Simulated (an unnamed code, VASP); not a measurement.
Two plane-wave programs on In5TeMo2

The input INCAR:

```
ALGO = Normal
EDIFF = 1E-7
EDIFFG = -0.08
ENCUT = 500
GGA = PE
GGA_COMPAT = F
IBRION = 2
ISIF = 3
ISMEAR = 0
LASPH = T
LCHARG = F
LREAL = F
LWAVE = F
NELM = 120
NELMIN = 4
NSW = 36
PREC = Accurate
SIGMA = 0.2
```

Contents of KPOINTS:

```
k-points
0
Gamma
  3 3 3
```

The input POSCAR:

```
In5TeMo2
1.0
    6.4256855800      0.0000000000      0.0000000000
   -3.2128427900      5.5648069500      0.0000000000
    0.0000000000      0.0000000000      5.3164843600
In Te Mo
5 1 2
Direct
    0.5000000000      0.0000000000      0.0000000000
    0.0000000000      0.5000000000      0.0000000000
    0.5000000000      0.5000000000      0.0000000000
    0.3333333300      0.6666666700      0.5000000000
    0.6666666700      0.3333333300      0.5000000000
    0.0000000000      0.0000000000      0.5000000000
    0.3333333300      0.6666666700      0.0000000000
    0.6666666700      0.3333333300      0.0000000000
```

Input for the unnamed code:

```yaml
crystal:
  lattice:
    - [6.42568558, 0.0, 0.0]
    - [-3.21284279, 5.56480695, 0.0]
    - [0.0, 0.0, 5.31648436]
  atoms:
    - { symbol: In, position: [0.5, 0.0, 0.0] }
    - { symbol: In, position: [0.0, 0.5, 0.0] }
    - { symbol: In, position: [0.5, 0.5, 0.0] }
    - { symbol: In, position: [0.33333333, 0.66666667, 0.5] }
    - { symbol: In, position: [0.66666667, 0.33333333, 0.5] }
    - { symbol: Te, position: [0.0, 0.0, 0.5] }
    - { symbol: Mo, position: [0.33333333, 0.66666667, 0.0] }
    - { symbol: Mo, position: [0.66666667, 0.33333333, 0.0] }
basis:
  ecutwfc: 420
kpoints:
  mp_grid: { grid: [3, 3, 3] }
hamiltonian:
  xc: pbe
scf:
  occupations: { method: gaussian, width: 0.2 }
  lower_state_search: "off"
output:
  forces: true
  stress: true
  eigenvalues: true
relax:
  adjacent_minimum: "off"
  f_tol: 0.08
  max_steps: 16
  cell: { stress_tol: 0.8 }
```

Alike in both runs: task relaxation of cell and atoms; functional PBE; k mesh 3 × 3 × 3; occupations gaussian, width 0.2 eV; no spin polarisation.

|  | VASP | unnamed code |
| --- | --- | --- |
| version | VASP 6.6.1 | unnamed code |
| potentials or method | VASP PAW PBE potentials, release 64 (In_d, Te, Mo_sv), cutoff 500 eV | scalar-relativistic, plane waves, PAW |
| valence electrons in the cell | 99 | 109 |

```tsv
	VASP	unnamed code	unnamed code less VASP
gap on the k mesh at the Fermi level, each at its own relaxed structure (eV)	none	none	-
relaxed volume (Å³/atom)	48.59	47.81	-0.780
relaxed length of the cell vector where the two differ most in proportion (Å)	9.177	9.094	-0.0825
```

A gap of «none» marks a metal or a gap that the smearing closes. VASP's potentials hold 99 valence electrons a cell and the unnamed code's 109, so a difference there can come from the potentials and not from the codes.

The k mesh is coarse, so the values compare programs but aren't converged. Spin-orbit coupling is off throughout. Noted on VASP's run: the volume moved by over 15 %.

How long it took:

|  | unnamed code | VASP |
| --- | --- | --- |
| wall time | 138 s | not given |
| run on | 1 thread | 1 core |
| processor | Arm Neoverse V1 | Intel Xeon 8259CL |
| launch command | `dft run input.yaml --threads 1 --pin off --max-ram 2560MiB --backend cpu --events-out ev --progress --plain --runs-dir out` | `mpirun -np 1 vasp_std > vasp.out` |

Each run was timed once on a host shared with other jobs, which can slow it. The unnamed code's time covers its whole relaxation, of 14 steps. The unnamed code was a development build. These times show the scale of the cost.
